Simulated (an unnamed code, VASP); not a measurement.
## AgOsC4N4 in VASP and in the unnamed code

Contents of INCAR:

```
PREC = Accurate
ENCUT = 520
EDIFF = 1E-6
ISMEAR = 0
SIGMA = 0.1
LREAL = False
LASPH = True
NELM = 150
ALGO = Normal
ISIF = 2
LWAVE = False
LCHARG = False
ISPIN = 2
MAGMOM = 0 1 0 0 0 0 0 0 0 0
LORBIT = 11
LMAXMIX = 4
GGA = PE
NBANDS = 42
```

File KPOINTS:

```
regular mesh
0
Gamma
  4 4 4
```

Contents of POSCAR:

```
AgOsC4N4
1.0
    5.9882769900      0.0000000000      0.0000000000
    0.0000000000      5.9882769900      0.0000000000
    0.0000000000      0.0000000000      5.9882769900
Ag Os C N
1 1 4 4
Direct
    0.5000000000      0.5000000000      0.5000000000
    0.0000000000      0.0000000000      0.0000000000
    0.1827998500      0.1827998500      0.1827998500
    0.1827998500      0.8172001500      0.8172001500
    0.8172001500      0.1827998500      0.8172001500
    0.8172001500      0.8172001500      0.1827998500
    0.2956035500      0.2956035500      0.2956035500
    0.2956035500      0.7043964500      0.7043964500
    0.7043964500      0.2956035500      0.7043964500
    0.7043964500      0.7043964500      0.2956035500
```

Input for the unnamed code:

```yaml
crystal:
  lattice:
    - [5.98827699, 0.0, 0.0]
    - [0.0, 5.98827699, 0.0]
    - [0.0, 0.0, 5.98827699]
  atoms:
    - { symbol: Ag, position: [0.5, 0.5, 0.5] }
    - { symbol: Os, position: [0.0, 0.0, 0.0], spin: 1.0 }
    - { symbol: C, position: [0.18279985, 0.18279985, 0.18279985] }
    - { symbol: C, position: [0.18279985, 0.81720015, 0.81720015] }
    - { symbol: C, position: [0.81720015, 0.18279985, 0.81720015] }
    - { symbol: C, position: [0.81720015, 0.81720015, 0.18279985] }
    - { symbol: "N", position: [0.29560355, 0.29560355, 0.29560355] }
    - { symbol: "N", position: [0.29560355, 0.70439645, 0.70439645] }
    - { symbol: "N", position: [0.70439645, 0.29560355, 0.70439645] }
    - { symbol: "N", position: [0.70439645, 0.70439645, 0.29560355] }
basis:
  ecutwfc: 420
kpoints:
  mp_grid: { grid: [4, 4, 4] }
hamiltonian:
  xc: pbe
scf:
  occupations: { method: gaussian, width: 0.1 }
  lower_state_search: "off"
output:
  forces: true
  stress: true
  eigenvalues: true
  populations: true
magnetization:
  spin_polarized: true
```

Alike in both runs: task single point; functional PBE; k mesh 4 × 4 × 4; occupations gaussian, width 0.1 eV; collinear spin.

|  | VASP | unnamed code |
| --- | --- | --- |
| version | VASP 6.6.1 | unnamed code |
| potentials or method | VASP PAW PBE potentials, release 64 (Ag, Os, C, N) | scalar-relativistic, plane waves, PAW |
| plane-wave cutoff (eV) | 520 | 420 |
| valence electrons in the cell | 55 | 71 |

|  | VASP | unnamed code | unnamed code less VASP |
| --- | --- | --- | --- |
| gap on the k mesh at the Fermi level (eV) | none | none | - |
| pressure (GPa) | 5.3 | 4.6 | -0.64 |
| rms of the force components (eV/Å) | 0.372 | 0.226 | -0.1466 |
| net moment per atom (μB) | 0.10 | 0.10 | 0.000 |
| size of the moment on the site where the two differ most (μB) | 0.43 | 0.20 | -0.234 |

Site moments also hang on the region over which each program counts them. Atom by atom the forces differ by 0.148 eV/Å (rms over components). A gap of «none» marks a metal or a gap that the smearing closes. With one functional, cell and mesh, what is left measures potentials, basis and numerics. VASP's potentials hold 55 valence electrons a cell and the unnamed code's 71, so a difference there can come from the potentials and not from the codes.

Spin-orbit coupling is off throughout. Noted on VASP's run: the standard files for N, O and F lose accuracy on very short bonds.

Cost of the runs:

|  | VASP | unnamed code |
| --- | --- | --- |
| wall time | not given | 44 s |
| run on | 1 core | 1 thread |
| processor | Intel Xeon 6975P-C (Granite Rapids) | Intel Xeon Platinum 8375C (Ice Lake) |
| launch command | `mpirun -np 1 vasp_std > vasp.out` | `dft run input.yaml --threads 1 --pin off --max-ram 2560MiB --backend cpu --events-out ev --progress --plain --runs-dir out` |

Each run was timed once on a shared host, so it is rough. A time includes anything else that the run computed. The unnamed code was a development build.
